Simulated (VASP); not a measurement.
# WF (R3m) in VASP: a series of runs

The runs below take WF through single point, with PBE.

All numbers are computed with VASP 6.6.1; they aren't measurements. Logs are shortened: lines on timing, memory, paths and dates and some standing lists are left out, and cuts for length are marked.

### Step 1. The cell of the first run

It takes space group R3m (No. 160, trigonal). The conventional cell has a = 2.676 Å, b = 2.676 Å, c = 14.898 Å, α = 90.00°, β = 90.00°, γ = 120.00°. W (site symmetry 3m) has 1 F at 1.83 Å within 2.4 Å. F (site symmetry 3m) has 1 W at 1.83 Å within 2.4 Å.

### Step 2. Single point, PBE

INCAR reads:

```
SYSTEM = WF
  PREC = Accurate
  ENCUT = 600
  EDIFF = 1E-6
  ISMEAR = -1
  SIGMA = 0.05
  LREAL = .False.
  LASPH = .True.
  NELM = 120
  ALGO = Normal
  ISIF = 2
  LWAVE = .False.
  LCHARG = .False.
  GGA = PE
  NBANDS = 18
  GGA_COMPAT = .False.
```

KPOINTS reads:

```
Automatic mesh
0
Gamma
  11 11 11
  0 0 0
```

POSCAR reads:

```
WF
1.0
    1.3380068700      0.7725016053      4.9661097367
   -1.3380068700      0.7725016053      4.9661097367
    0.0000000000     -1.5449934148      4.9661097367
W F
1 1
Direct
    0.8141200000      0.8141200000      0.8141200000
    0.9371200000      0.9371200000      0.9371200000
```

Potentials or basis: VASP PAW PBE potentials, release 64 (W_sv, F).

Started as:

```
cat potpaw_PBE.64/W_sv/POTCAR potpaw_PBE.64/F/POTCAR > POTCAR
mpirun -np 1 vasp_std > vasp.out
```

OUTCAR:

```text
SYSTEM = WF
   PREC = Accurate
   ENCUT = 600
   EDIFF = 1E-6
   ISMEAR = -1
   LREAL = .False.
   LASPH = .True.
   NELM = 120
   ISIF = 2
   GGA = PE

 ion  position               nearest neighbor table
   1  0.814  0.814  0.814-   2 1.83
   2  0.937  0.937  0.937-   1 1.83

  LATTYP: Found a trigonal (rhomboedric) cell.
 ALAT       =     5.2008909844
 COS(alpha) =     0.8676295086

  Lattice vectors:

 A1 = (   1.3380068700,   0.7725016053,   4.9661097367)
 A2 = (  -1.3380068700,   0.7725016053,   4.9661097367)
 A3 = (   0.0000000000,  -1.5449934148,   4.9661097367)

Analysis of symmetry for initial positions (statically):
=====================================================================
 Subroutine PRICEL returns:
 Original cell was already a primitive cell.

 Routine SETGRP: Setting up the symmetry group for a
 trigonal (rhombohedral) supercell.

 Subroutine GETGRP returns: Found  6 space group operations
 (whereof  6 operations were pure point group operations)
 out of a pool of 12 trial point group operations.

The static configuration has the point symmetry C_3v.

Analysis of symmetry for dynamics (positions and initial velocities):
=====================================================================
 Subroutine PRICEL returns:
 Original cell was already a primitive cell.

 Routine SETGRP: Setting up the symmetry group for a
 trigonal (rhombohedral) supercell.

 Subroutine GETGRP returns: Found  6 space group operations
 (whereof  6 operations were pure point group operations)
 out of a pool of 12 trial point group operations.

The dynamic configuration has the point symmetry C_3v.

 Subroutine INISYM returns: Found  6 space group operations
 (whereof  6 operations are pure point group operations),
 and found     1 'primitive' translations

----------------------------------------------------------------------------------------

                                     Primitive cell

  volume of cell :      30.7981

  direct lattice vectors                    reciprocal lattice vectors
     1.338006870  0.772501605  4.966109737     0.373690159  0.215750194  0.067121479
    -1.338006870  0.772501605  4.966109737    -0.373690159  0.215750194  0.067121479
     0.000000000 -1.544993415  4.966109737     0.000000000 -0.431500388  0.067121904

  length of vectors
     5.200890984  5.200890984  5.200889402     0.436689563  0.436689563  0.436689747

  position of ions in fractional coordinates (direct lattice)
     0.814120000  0.814120000  0.814120000
     0.937120000  0.937120000  0.937120000

  ion indices of the primitive-cell ions
   primitive index   ion index
                 1           1
                 2           2

----------------------------------------------------------------------------------------

 KPOINTS: Automatic mesh

Automatic generation of k-mesh.
 Grid dimensions read from file:
 generate k-points for:   11   11   11

 Generating k-lattice:

  Cartesian coordinates                     Fractional coordinates (reciprocal lattice)
     0.033971833  0.019613654  0.006101953     0.090909091  0.000000000  0.000000000
    -0.033971833  0.019613654  0.006101953     0.000000000  0.090909091  0.000000000
     0.000000000 -0.039227308  0.006101991     0.000000000  0.000000000  0.090909091

  Length of vectors
     0.039699051  0.039699051  0.039699068

  Shift w.r.t. Gamma in fractional coordinates (k-lattice)
     0.000000000  0.000000000  0.000000000

 Subroutine IBZKPT returns following result:
 ===========================================

 Found    146 irreducible k-points:

 Following reciprocal coordinates:
            Coordinates               Weight
  0.000000  0.000000  0.000000      1.000000
  0.090909  0.000000 -0.000000      6.000000
  0.181818  0.000000 -0.000000      6.000000
  0.272727  0.000000 -0.000000      6.000000
  0.363636  0.000000 -0.000000      6.000000
  0.454545  0.000000 -0.000000      6.000000
[... 16 lines left out ...]
 -0.272727  0.181818  0.000000     12.000000
 -0.181818  0.181818  0.000000      6.000000
 [... further k-points ...]
   k-points           NKPTS =    146   k-points in BZ     NKDIM =    146   number of bands    NBANDS=     18
   number of dos      NEDOS =    301   number of ions     NIONS =      2
   total plane-waves  NPLWV =  74088
   dimension x,y,z NGX =    42 NGY =   42 NGZ =   42
   dimension x,y,z NGXF=    84 NGYF=   84 NGZF=   84
   ions per type =               1   1
   NGX,Y,Z   is equivalent  to a cutoff of  13.43, 13.43, 13.43 a.u.
   NGXF,Y,Z  is equivalent  to a cutoff of  26.85, 26.85, 26.85 a.u.
 SYSTEM =  WF
   PREC   = accura    normal or accurate (medium, high low for compatibility)
   ISTART =      0    job   : 0-new  1-cont  2-samecut
   ICHARG =      2    charge: 1-file 2-atom 10-const
   ISPIN  =      1    spin polarized calculation?
   LNONCOLLINEAR =      F non collinear calculations
   LSORBIT =      F    spin-orbit coupling
   LASPH  =      T    aspherical Exc in radial PAW
   ENCUT  =  600.0 eV  44.10 Ry    6.64 a.u.  10.39 10.39 10.39*2*pi/ulx,y,z
   NELM   =    120;   NELMIN=  2; NELMDL= -5     # of ELM steps
   EDIFF  = 0.1E-05   stopping-criterion for ELM
   LREAL  =      F    real-space projection
   EDIFFG = 0.1E-04   stopping-criterion for IOM
   NSW    =      0    number of steps for IOM
   IBRION =     -1    ionic relax: 0-MD 1-quasi-New 2-CG
   NFREE  =      0    steps in history (QN), initial steepest desc. (CG)
   ISIF   =      2    stress and relaxation
   ISYM   =      2    0-nonsym 1-usesym 2-fastsym
   POTIM  = 0.5000    time-step for ionic-motion
   TEBEG  =    0.0;   TEEND  =   0.0 temperature during run
   PSTRESS=    0.0 pullay stress
   NELECT =      21.0000    total number of electrons
   NUPDOWN=      -1.0000    fix difference up-down
   EMIN   =  10.00;   EMAX   =-10.00  energy-range for DOS
   EFERMI =   0.00;   METHOD = LEGACY
   ISMEAR =    -1;   SIGMA  =   0.05  broadening in eV -4-tet -1-fermi 0-gaus
   EFERMI_NEDOS =   21; number of points for ismear=-14 and -15
   IALGO  =     38    algorithm
   IMIX   =      4    mixing-type and parameters
     AMIX     =   0.40;   BMIX     =  1.00
     AMIX_MAG =   1.60;   BMIX_MAG =  1.00
  volume/ion in A,a.u.               =      15.40       103.92
  Fermi-wavevector in a.u.,A,eV,Ry     =   1.440921  2.722945 28.249133  2.076253
  Thomas-Fermi vector in A             =   2.559611
   LORBIT       =      0    0 simple, 1 ext, 2 COOP (PROOUT), +10 PAW based schemes
   GGA     = PE    functional components
   LHFCALC =     F    Hartree Fock is set to
   AEXX    =    0.0000 exact exchange contribution
   IVDW    =     0    specifies the selected vdW correction
   LEPSILON=     F    determine dielectric tensor
   LRPA    =     F    only Hartree local field effects (RPA)
 non-spin polarized calculation
  energy-cutoff  :      600.00
  volume of cell :       30.80
 maximum number of plane-waves:      1052
 NGX is ok and might be reduce to    42

 number of electron      21.0000001 magnetization

 Free energy of the ion-electron system (eV)
  ---------------------------------------------------
  ext. energy  EPLUGINS =         0.00000000
  ---------------------------------------------------
  free energy    TOTEN  =       -15.74906837 eV

  energy without entropy =      -15.73940930  energy(sigma->0) =      -15.74423884

 E-fermi :   5.2636     XC(G=0): -10.9885

 val. band max:        5.2613476941   @ k =  -0.4545   0.4545   0.2727
 cond. band min:       5.2804727909   @ k =  -0.3636   0.4545   0.3636
 fundamental gap:      0.0191250969
 Fermi energy:         5.2635538945

 k-point     1 :       0.0000    0.0000    0.0000
  band No.  band energies     occupation
      1     -68.7894      2.00000
      2     -33.5819      2.00000
      3     -32.0737      2.00000
      4     -32.0737      2.00000
      5     -19.2552      2.00000
      6      -1.6483      2.00000
[... 10 lines left out ...]
     17      19.9894      0.00000
     18      25.7272      0.00000

 k-point     2 :       0.0909    0.0000   -0.0000
  band No.  band energies     occupation
      1     -68.7771      2.00000
      2     -33.5634      2.00000
      3     -32.2066      2.00000
      4     -32.1035      2.00000
      5     -19.2129      2.00000
      6      -1.5688      2.00000
[... 10 lines left out ...]
     17      20.8956      0.00000
     18      25.3334      0.00000

 k-point     3 :       0.1818    0.0000   -0.0000
  band No.  band energies     occupation
      1     -68.7442      2.00000
      2     -33.5133      2.00000
      3     -32.5534      2.00000
      4     -32.1826      2.00000
      5     -19.0976      2.00000
      6      -1.4812      2.00000
[... 10 lines left out ...]
     17      22.7736      0.00000
     18      23.3695      0.00000

 k-point     4 :       0.2727    0.0000   -0.0000
  band No.  band energies     occupation
      1     -68.7008      2.00000
      2     -33.4472      2.00000
      3     -32.9880      2.00000
      4     -32.2845      2.00000
      5     -18.9425      2.00000
      6      -1.3657      2.00000
[... 10 lines left out ...]
     17      21.1527      0.00000
     18      22.4929      0.00000

 k-point     5 :       0.3636    0.0000   -0.0000
  band No.  band energies     occupation
      1     -68.6607      2.00000
      2     -33.3864      2.00000
      3     -33.3693      2.00000
      4     -32.3765      2.00000
      5     -18.7953      2.00000
      6      -1.5798      2.00000
[... 10 lines left out ...]
     17      19.0042      0.00000
     18      22.2978      0.00000

 k-point     6 :       0.4545    0.0000   -0.0000
  band No.  band energies     occupation
      1     -68.6368      2.00000
      2     -33.5902      2.00000
      3     -33.3488      2.00000
      4     -32.4305      2.00000
      5     -18.7055      2.00000
      6      -1.9529      2.00000
[... 307 lines left out ...]
 k-point    21 :      -0.4545    0.1818    0.0000
  band No.  band energies     occupation
      1     -68.6257      2.00000
      2     -33.4554      2.00000
      3     -33.3322      2.00000
      4     -32.7234      2.00000
      5     -18.6631      2.00000
      6      -1.6878      2.00000
[... 10 lines left out ...]
     17      19.7883      0.00000
     18      20.4863      0.00000

 k-point    22 :      -0.3636    0.1818    0.0000
  band No.  band energies     occupation
      1     -68.6257      2.00000
      2     -33.4554      2.00000
      3     -33.3320      2.00000
      4     -32.7235      2.00000
      5     -18.6650      2.00000
      6      -1.6880      2.00000
[... 10 lines left out ...]
     17      19.7798      0.00000
     18      20.2988      0.00000

 k-point    23 :      -0.2727    0.1818    0.0000
  band No.  band energies     occupation
      1     -68.6459      2.00000
      2     -33.3633      2.00000
      3     -33.3241      2.00000
      4     -32.6167      2.00000
      5     -18.7423      2.00000
      6      -1.4882      2.00000
[... 10 lines left out ...]
     17      19.5072      0.00000
     18      20.8546      0.00000

 k-point    24 :      -0.1818    0.1818    0.0000
  band No.  band energies     occupation
      1     -68.6797      2.00000
      2     -33.4149      2.00000
      3     -33.0904      2.00000
      4     -32.4449      2.00000
      5     -18.8679      2.00000
      6      -1.2943      2.00000
[... 10 lines left out ...]
     17      20.7332      0.00000
     18      21.6246      0.00000

 [... further k-points ...]
[... 5 lines left out ...]
  --------------------------------------------------------------------------------------
  -------------------------------------------------------------------------------------
  Total        2.2609801      2.2609785      3.3263854     -0.0000000      0.0000022      0.0000000
  in kB      117.6207302    117.6206429    173.0452510     -0.0000000      0.0001138      0.0000000
  external PRESSURE =     136.0955413 kB  Pullay stress =       0.0000000 kB

 VOLUME and BASIS-vectors are now :
 -----------------------------------------------------------------------------
  energy-cutoff  :      600.00
  volume of cell :       30.80
      direct lattice vectors                 reciprocal lattice vectors
     1.338006870  0.772501605  4.966109737     0.373690159  0.215750194  0.067121479
    -1.338006870  0.772501605  4.966109737    -0.373690159  0.215750194  0.067121479
     0.000000000 -1.544993415  4.966109737     0.000000000 -0.431500388  0.067121904

 POSITION                                       TOTAL-FORCE (eV/Angst)
 -----------------------------------------------------------------------------------
      0.00000      0.00001     12.12903         0.000000     -0.000001     -1.750076
      0.00000      0.00001     13.96152         0.000000      0.000001      1.750076
 -----------------------------------------------------------------------------------
    total drift:                               -0.000000      0.000016     -0.000327

  FREE ENERGIE OF THE ION-ELECTRON SYSTEM (eV)
  ---------------------------------------------------
  free  energy   TOTEN  =       -15.7490683698 eV

  energy  without entropy=      -15.7394093008  energy(sigma->0) =      -15.74423884
```

Run time: 11 min. Hardware: 1 thread of Intel Xeon 8259CL, shared host; peak memory 0.29 GiB.

What came out:

```yaml
Free_energy: -15.7491 eV
Pressure: 13.6 GPa
Largest_force: 1.750 eV/Å
Band_gap_on_the_k_mesh: zero (an odd number of electrons rules out a gap without spin polarisation)
```

Forces on the atoms (eV/Å):
```
W    0.000  0.000 -1.750
F    0.000  0.000  1.750
```

Caveat: the stress differs along the axes, from 12 to 17 GPa; spin-orbit coupling is left out, which moves the levels of the heavy elements; an odd number of electrons without spin polarisation forces a metal; a magnetic or distorted state may lie lower.

### Step 3. Single point, PBE

This run uses another cell than the first one, of 15.73 Å³/atom.

INCAR reads:

```
SYSTEM = WF
  PREC = Accurate
  ENCUT = 600
  EDIFF = 1E-6
  ISMEAR = -1
  SIGMA = 0.05
  LREAL = .FALSE.
  LASPH = .TRUE.
  NELM = 120
  ALGO = Normal
  ISIF = 2
  LWAVE = .FALSE.
  LCHARG = .TRUE.
  GGA = PE
  LELF = .TRUE.
  LVHAR = .TRUE.
  NBANDS = 18
  GGA_COMPAT = .FALSE.
```

KPOINTS reads:

```
Automatic mesh
0
G
  11 11 11
  0 0 0
```

POSCAR reads:

```
WF
1.0
    1.3474297641      0.7779419367      5.0010834928
   -1.3474297641      0.7779419367      5.0010834928
    0.0000000000     -1.5558740086      5.0010834928
W F
1 1
Direct
    0.8141200000      0.8141200000      0.8141200000
    0.9371200000      0.9371200000      0.9371200000
```

Potentials or basis: VASP PAW PBE potentials, release 64 (W_sv, F).

Started as:

```
cat potpaw_PBE.64/W_sv/POTCAR potpaw_PBE.64/F/POTCAR > POTCAR
mpirun -np 1 vasp_std > vasp.out
```

Wall time 13 min (1 thread of Intel Xeon 8259CL, shared host); peak memory 0.29 GiB.

Results (log left out):

```yaml
Free_energy: -15.7966 eV
Pressure: 9.2 GPa
Largest_force: 1.261 eV/Å
Band_gap_on_the_k_mesh: zero (an odd number of electrons rules out a gap without spin polarisation)
```

Forces on the atoms (eV/Å):
```
W    0.000  0.000 -1.261
F    0.000  0.000  1.261
```

Stress tensor (GPa, compression positive):
```
 7.81  0.00  0.00
 0.00  7.81  0.00
 0.00  0.00 12.00
```

Levels at points of the mesh, in eV from the Fermi level:
| k point | band 8 | band 9 | band 10 | band 11 | band 12 | band 13 |
| --- | --- | --- | --- | --- | --- | --- |
| (0.00, 0.00, 0.00) | -4.17 | -4.17 | -0.34 | -0.19 | -0.19 | 3.90 |

Caveat: the cell stands under pressure; spin-orbit coupling is left out, which moves the levels of the heavy elements; an odd number of electrons without spin polarisation forces a metal; a magnetic or distorted state may lie lower.

The gap in the log of VASP goes by the Fermi energy; the results here count the filled bands.